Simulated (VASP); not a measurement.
Input of a VASP 6.6.1 run:

File INCAR:

```
PREC = Accurate
ENCUT = 500
EDIFF = 1E-6
ISMEAR = 0
SIGMA = 0.05
LREAL = False
LASPH = True
NELM = 200
ALGO = Normal
ISIF = 2
LWAVE = False
LCHARG = False
ISPIN = 2
MAGMOM = 2 -2 0 0 0 0
LORBIT = 11
LMAXMIX = 6
LDAU = True
LDAUTYPE = 2
LDAUL = 3 -1
LDAUU = 3 0
LDAUJ = 0 0
LDAUPRINT = 1
GGA = PE
NBANDS = 28
GGA_COMPAT = False
```

Contents of KPOINTS:

```
Automatic mesh
0
Gamma
  10 10 5
```

File POSCAR:

```
PaH2
1.0
    0.0000000000      2.6898428305      2.6898428305
    5.3796856610      2.6898428305      2.6898428305
    5.3796856610      5.3796856610      0.0000000000
Pa H
2 4
Direct
    0.0000000000      0.0000000000      0.0000000000
    0.0000000000      0.0000000000      0.5000000000
    0.2500000000      0.2500000000      0.0000000000
    0.7500000000      0.7500000000      0.0000000000
    0.2500000000      0.2500000000      0.5000000000
    0.7500000000      0.7500000000      0.5000000000
```

Potentials or basis: VASP PAW PBE potentials, release 64 (Pa, H).

The run is started by

```console
$ cat potpaw_PBE.64/Pa/POTCAR potpaw_PBE.64/H/POTCAR > POTCAR
$ mpirun -np 1 vasp_std > vasp.out
```

Question: What does it give for the band gap on the k mesh?

Answer: Zero (filled and empty bands overlap).

Question: Estimate the pressure.

Answer: 0.9 GPa.

Eigenvalues of the final occupation matrices:
```tsv
site	spin	trace	eigenvalues
site 1 f	1	1.26	0.00 0.03 0.03 0.03 0.04 0.56 0.56
site 1 f	2	0.12	0.00 0.00 0.00 0.02 0.02 0.02 0.04
site 2 f	1	0.12	0.00 0.00 0.00 0.02 0.02 0.02 0.04
site 2 f	2	1.26	0.00 0.03 0.03 0.03 0.04 0.56 0.56
```

Caveat: spin-orbit coupling is left out, which moves the levels of the heavy elements; the U is typed as a test and isn't derived for this compound.

Timing: the PBE+U single point behind this (6 atoms in its input) took 19 min of wall time on one MPI rank of Intel Xeon 8259CL. The host was shared, so the time is rough.
